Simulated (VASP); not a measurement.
# GaTe3O2 (R-3m) in VASP: single point with PBE

Aim: the single point of GaTe3O2 with PBE.

All numbers are computed with VASP 6.6.1; they aren't measurements. Logs are shortened: lines on timing, memory, paths and dates and some standing lists are left out, and cuts for length are marked.

## 1. The cell of the first run

The structure is trigonal, space group R-3m (No. 166). Conventional cell: a = 4.636 Å, b = 4.636 Å, c = 21.793 Å, α = 90.00°, β = 90.00°, γ = 120.00°. Within 3.8 Å of Ga (site symmetry -3m) lie 6 O at 2.87 Å and 6 Te at 3.09 Å. Within 3.4 Å of Te (site symmetry 3m) lie 4 O at 2.58 to 2.73 Å and 3 Ga at 3.09 Å and 3 Te at 3.39 Å. Within 3.4 Å of Te (site symmetry -3m) lie 2 O at 2.60 Å and 6 Te at 3.39 Å. Within 3.4 Å of O (site symmetry 3m) lie 5 Te at 2.58 to 2.73 Å and 3 Ga at 2.87 Å and 3 O at 3.38 Å.

The cell was generated, and may not be a known phase.

## 2. Single point, PBE

The input, INCAR:

```
SYSTEM = GaTe3O2
PREC = Accurate
ENCUT = 520
EDIFF = 1E-7
ISMEAR = 0
SIGMA = 0.1
LREAL = .FALSE.
LASPH = .TRUE.
NELM = 100
ALGO = Normal
ISIF = 2
LWAVE = .FALSE.
LCHARG = .FALSE.
GGA = PE
NBANDS = 30
```

The input, KPOINTS:

```
Automatic mesh
0
G
  6 6 6
  0 0 0
```

The input, POSCAR:

```
GaTe3O2
1.0
    2.3179094400      1.3382456400      7.2642317400
   -2.3179094400      1.3382456400      7.2642317400
    0.0000000000     -2.6764912800      7.2642317400
Ga Te O
1 3 2
Direct
    0.5000000000      0.5000000000      0.5000000000
    0.7620261600      0.7620261600      0.7620261600
    0.2379738400      0.2379738400      0.2379738400
    0.0000000000      0.0000000000      0.0000000000
    0.1194404300      0.1194404300      0.1194404300
    0.8805595700      0.8805595700      0.8805595700
```

Potentials or basis: VASP PAW PBE potentials, release 64 (Ga_d, Te, O).

Run with:

```sh
$ cat potpaw_PBE.64/Ga_d/POTCAR potpaw_PBE.64/Te/POTCAR potpaw_PBE.64/O/POTCAR > POTCAR
$ mpirun -np 1 vasp_std > vasp.out
```

OUTCAR:

```text
SYSTEM = GaTe3O2
   PREC = Accurate
   ENCUT = 520
   EDIFF = 1E-7
   ISMEAR = 0
   LREAL = .FALSE.
   LASPH = .TRUE.
   NELM = 100
   ISIF = 2
   GGA = PE

 ion  position               nearest neighbor table
   1  0.500  0.500  0.500-   3 3.09   3 3.09   2 3.09   2 3.09   3 3.09   2 3.09
   2  0.762  0.762  0.762-   6 2.58   5 2.73   5 2.73   5 2.73   1 3.09   1 3.09   1 3.09   4 3.39
                             4 3.39   4 3.39
   3  0.238  0.238  0.238-   5 2.58   6 2.73   6 2.73   6 2.73   1 3.09   1 3.09   1 3.09   4 3.39
                             4 3.39   4 3.39
   4  0.000  0.000  0.000-   5 2.60   6 2.60   2 3.39   2 3.39   3 3.39   3 3.39   2 3.39   3 3.39

   5  0.119  0.119  0.119-   3 2.58   4 2.60   2 2.73   2 2.73   2 2.73
   6  0.881  0.881  0.881-   2 2.58   4 2.60   3 2.73   3 2.73   3 2.73

  LATTYP: Found a trigonal (rhomboedric) cell.
 ALAT       =     7.7416192323
 COS(alpha) =     0.8207086610

  Lattice vectors:

 A1 = (   2.3179094400,   1.3382456400,   7.2642317400)
 A2 = (  -2.3179094400,   1.3382456400,   7.2642317400)
 A3 = (   0.0000000000,  -2.6764912800,   7.2642317400)

Analysis of symmetry for initial positions (statically):
=====================================================================
 Subroutine PRICEL returns:
 Original cell was already a primitive cell.

 Routine SETGRP: Setting up the symmetry group for a
 trigonal (rhombohedral) supercell.

 Subroutine GETGRP returns: Found 12 space group operations
 (whereof 12 operations were pure point group operations)
 out of a pool of 12 trial point group operations.

The static configuration has the point symmetry D_3d.

Analysis of symmetry for dynamics (positions and initial velocities):
=====================================================================
 Subroutine PRICEL returns:
 Original cell was already a primitive cell.

 Routine SETGRP: Setting up the symmetry group for a
 trigonal (rhombohedral) supercell.

 Subroutine GETGRP returns: Found 12 space group operations
 (whereof 12 operations were pure point group operations)
 out of a pool of 12 trial point group operations.

The dynamic configuration has the point symmetry D_3d.

 Subroutine INISYM returns: Found 12 space group operations
 (whereof 12 operations are pure point group operations),
 and found     1 'primitive' translations

----------------------------------------------------------------------------------------

                                     Primitive cell

  volume of cell :     135.1989

  direct lattice vectors                    reciprocal lattice vectors
     2.317909440  1.338245640  7.264231740     0.215711620  0.124541162  0.045886936
    -2.317909440  1.338245640  7.264231740    -0.215711620  0.124541162  0.045886936
     0.000000000 -2.676491280  7.264231740     0.000000000 -0.249082323  0.045886936

  length of vectors
     7.741619232  7.741619232  7.741619233     0.253273794  0.253273794  0.253273794

  position of ions in fractional coordinates (direct lattice)
     0.500000000  0.500000000  0.500000000
     0.762026160  0.762026160  0.762026160
     0.237973840  0.237973840  0.237973840
     0.000000000  0.000000000  0.000000000
     0.119440430  0.119440430  0.119440430
     0.880559570  0.880559570  0.880559570

  ion indices of the primitive-cell ions
   primitive index   ion index
                 1           1
                 2           2
                 3           3
                 4           4
                 5           5
                 6           6

----------------------------------------------------------------------------------------

 KPOINTS: Automatic mesh

Automatic generation of k-mesh.
 Grid dimensions read from file:
 generate k-points for:    6    6    6

 Generating k-lattice:

  Cartesian coordinates                     Fractional coordinates (reciprocal lattice)
     0.035951937  0.020756860  0.007647823     0.166666667  0.000000000 -0.000000000
    -0.035951937  0.020756860  0.007647823     0.000000000  0.166666667 -0.000000000
     0.000000000 -0.041513721  0.007647823    -0.000000000 -0.000000000  0.166666667

  Length of vectors
     0.042212299  0.042212299  0.042212299

  Shift w.r.t. Gamma in fractional coordinates (k-lattice)
     0.000000000  0.000000000  0.000000000

 Subroutine IBZKPT returns following result:
 ===========================================

 Found     32 irreducible k-points:

 Following reciprocal coordinates:
            Coordinates               Weight
  0.000000  0.000000  0.000000      1.000000
  0.166667 -0.000000  0.000000      6.000000
  0.333333  0.000000 -0.000000      6.000000
  0.500000 -0.000000  0.000000      3.000000
  0.166667  0.166667 -0.000000      6.000000
  0.333333  0.166667  0.000000     12.000000
[... 16 lines left out ...]
  0.500000  0.500000  0.166667      6.000000
 -0.333333  0.500000  0.166667     12.000000
 [... further k-points ...]
   k-points           NKPTS =     32   k-points in BZ     NKDIM =     32   number of bands    NBANDS=     30
   number of dos      NEDOS =    301   number of ions     NIONS =      6
   total plane-waves  NPLWV = 216000
   dimension x,y,z NGX =    60 NGY =   60 NGZ =   60
   dimension x,y,z NGXF=   120 NGYF=  120 NGZF=  120
   ions per type =               1   3   2
   NGX,Y,Z   is equivalent  to a cutoff of  12.88, 12.88, 12.88 a.u.
   NGXF,Y,Z  is equivalent  to a cutoff of  25.77, 25.77, 25.77 a.u.
 SYSTEM =  GaTe3O2
   PREC   = accura    normal or accurate (medium, high low for compatibility)
   ISTART =      0    job   : 0-new  1-cont  2-samecut
   ICHARG =      2    charge: 1-file 2-atom 10-const
   ISPIN  =      1    spin polarized calculation?
   LNONCOLLINEAR =      F non collinear calculations
   LSORBIT =      F    spin-orbit coupling
   LASPH  =      T    aspherical Exc in radial PAW
   ENCUT  =  520.0 eV  38.22 Ry    6.18 a.u.  14.39 14.39 14.39*2*pi/ulx,y,z
   NELM   =    100;   NELMIN=  2; NELMDL= -5     # of ELM steps
   EDIFF  = 0.1E-06   stopping-criterion for ELM
   LREAL  =      F    real-space projection
   EDIFFG = 0.1E-05   stopping-criterion for IOM
   NSW    =      0    number of steps for IOM
   IBRION =     -1    ionic relax: 0-MD 1-quasi-New 2-CG
   NFREE  =      0    steps in history (QN), initial steepest desc. (CG)
   ISIF   =      2    stress and relaxation
   ISYM   =      2    0-nonsym 1-usesym 2-fastsym
   POTIM  = 0.5000    time-step for ionic-motion
   TEBEG  =    0.0;   TEEND  =   0.0 temperature during run
   PSTRESS=    0.0 pullay stress
   NELECT =      43.0000    total number of electrons
   NUPDOWN=      -1.0000    fix difference up-down
   EMIN   =  10.00;   EMAX   =-10.00  energy-range for DOS
   EFERMI =   0.00;   METHOD = LEGACY
   ISMEAR =     0;   SIGMA  =   0.10  broadening in eV -4-tet -1-fermi 0-gaus
   EFERMI_NEDOS =   21; number of points for ismear=-14 and -15
   IALGO  =     38    algorithm
   IMIX   =      4    mixing-type and parameters
     AMIX     =   0.40;   BMIX     =  1.00
     AMIX_MAG =   1.60;   BMIX_MAG =  1.00
  volume/ion in A,a.u.               =      22.53       152.06
  Fermi-wavevector in a.u.,A,eV,Ry     =   1.117480  2.111732 16.990444  1.248762
  Thomas-Fermi vector in A             =   2.254103
   LORBIT       =      0    0 simple, 1 ext, 2 COOP (PROOUT), +10 PAW based schemes
   GGA     = PE    functional components
   LHFCALC =     F    Hartree Fock is set to
   AEXX    =    0.0000 exact exchange contribution
   IVDW    =     0    specifies the selected vdW correction
   LEPSILON=     F    determine dielectric tensor
   LRPA    =     F    only Hartree local field effects (RPA)
 non-spin polarized calculation
 Gauss-broadening in eV      SIGMA  =   0.10
  energy-cutoff  :      520.00
  volume of cell :      135.20
 maximum number of plane-waves:      3675
 NGX is ok and might be reduce to    60

 number of electron      43.0000000 magnetization

 Free energy of the ion-electron system (eV)
  ---------------------------------------------------
  ext. energy  EPLUGINS =         0.00000000
  ---------------------------------------------------
  free energy    TOTEN  =       -20.94445956 eV

  energy without entropy =      -20.92711161  energy(sigma->0) =      -20.93578559

 E-fermi :   5.3676     XC(G=0):  -9.7481

 val. band max:        5.3380544280   @ k =  -0.3333   0.5000   0.3333
 cond. band min:       5.3841467091   @ k =  -0.3333   0.3333   0.3333
 fundamental gap:      0.0460922811
 Fermi energy:         5.3675930146

 k-point     1 :       0.0000    0.0000    0.0000
  band No.  band energies     occupation
      1     -12.3625      2.00000
      2     -11.8126      2.00000
      3      -9.1259      2.00000
      4      -9.1259      2.00000
      5      -9.0964      2.00000
      6      -9.0964      2.00000
[... 22 lines left out ...]
     29      10.5646      0.00000
     30      11.9287      0.00000

 k-point     2 :       0.1667   -0.0000    0.0000
  band No.  band energies     occupation
      1     -12.3030      2.00000
      2     -11.8179      2.00000
      3      -9.1321      2.00000
      4      -9.1244      2.00000
      5      -9.0961      2.00000
      6      -9.0926      2.00000
[... 22 lines left out ...]
     29      10.2364      0.00000
     30      11.7406      0.00000

 k-point     3 :       0.3333    0.0000   -0.0000
  band No.  band energies     occupation
      1     -12.1630      2.00000
      2     -11.8468      2.00000
      3      -9.1450      2.00000
      4      -9.1219      2.00000
      5      -9.0949      2.00000
      6      -9.0925      2.00000
[... 682 lines left out ...]
     29      10.2494      0.00000
     30      10.6336      0.00000

 k-point    24 :      -0.3333    0.5000    0.1667
  band No.  band energies     occupation
      1     -12.0465      2.00000
      2     -11.9066      2.00000
      3      -9.1467      2.00000
      4      -9.1258      2.00000
      5      -9.0928      2.00000
      6      -9.0906      2.00000
[... 22 lines left out ...]
     29      10.5566      0.00000
     30      10.9039      0.00000

 [... further k-points ...]

------------------------ aborting loop because EDIFF is reached ----------------------------------------

  FORCE on cell =-STRESS in cart. coord.  units (eV):
  Direction    XX          YY          ZZ          XY          YZ          ZX
  --------------------------------------------------------------------------------------
  -------------------------------------------------------------------------------------
  Total       -3.6263764     -3.6263764     -8.0867926      0.0000000      0.0000000      0.0000000
  in kB      -42.9744398    -42.9744399    -95.8326830      0.0000000      0.0000000      0.0000000
  external PRESSURE =     -60.5938542 kB  Pullay stress =       0.0000000 kB

 VOLUME and BASIS-vectors are now :
 -----------------------------------------------------------------------------
  energy-cutoff  :      520.00
  volume of cell :      135.20
      direct lattice vectors                 reciprocal lattice vectors
     2.317909440  1.338245640  7.264231740     0.215711620  0.124541162  0.045886936
    -2.317909440  1.338245640  7.264231740    -0.215711620  0.124541162  0.045886936
     0.000000000 -2.676491280  7.264231740     0.000000000 -0.249082323  0.045886936

 POSITION                                       TOTAL-FORCE (eV/Angst)
 -----------------------------------------------------------------------------------
      0.00000      0.00000     10.89635         0.000000     -0.000000      0.000000
      0.00000      0.00000     16.60660         0.000000     -0.000000      0.369943
      0.00000      0.00000      5.18609         0.000000     -0.000000     -0.369943
      0.00000      0.00000      0.00000         0.000000     -0.000000      0.000000
      0.00000      0.00000      2.60293         0.000000      0.000000      0.229496
      0.00000      0.00000     19.18977         0.000000     -0.000000     -0.229496
 -----------------------------------------------------------------------------------
    total drift:                               -0.000000     -0.000000      0.000000

  FREE ENERGIE OF THE ION-ELECTRON SYSTEM (eV)
  ---------------------------------------------------
  free  energy   TOTEN  =       -20.9444595648 eV

  energy  without entropy=      -20.9271116123  energy(sigma->0) =      -20.93578559
```

It took 5.9 min on 1 thread of Intel Xeon Platinum 8488C (Sapphire Rapids), shared host; peak memory 0.55 GiB.

What came out:

- Free energy: -20.9445 eV
- Pressure: -6.1 GPa
- Largest force: 0.370 eV/Å
- Band gap on the k mesh: zero (an odd number of electrons rules out a gap without spin polarisation)

Forces in eV/Å, atoms in the order of the input:
```
Ga   0.000  0.000  0.000
Te   0.000  0.000  0.370
Te   0.000  0.000 -0.370
Te   0.000  0.000  0.000
O    0.000  0.000  0.229
O    0.000  0.000 -0.229
```

Levels at points of the mesh, in eV from the Fermi level:
```csv
k point,band 18,band 19,band 20,band 21,band 22,band 23,band 24,band 25
"(0.00, 0.00, 0.00)",-1.90,-1.64,-1.64,-0.33,-0.33,-0.13,-0.13,0.37
"(0.50, 0.00, 0.00)",-1.58,-1.21,-1.15,-0.51,0.11,0.78,1.13,1.93
"(0.50, 0.50, 0.00)",-1.43,-1.20,-0.76,0.15,0.25,0.66,0.91,1.24
"(0.50, 0.50, 0.50)",-1.56,-1.56,-0.87,-0.87,0.04,0.24,0.24,1.02
```

Caveat: the stress differs along the axes, from -10 to -4 GPa; spin-orbit coupling is left out, which moves the levels of the heavy elements; an odd number of electrons without spin polarisation forces a metal; a magnetic or distorted state may lie lower.

The gap in the log of VASP goes by the Fermi energy; the results here count the filled bands.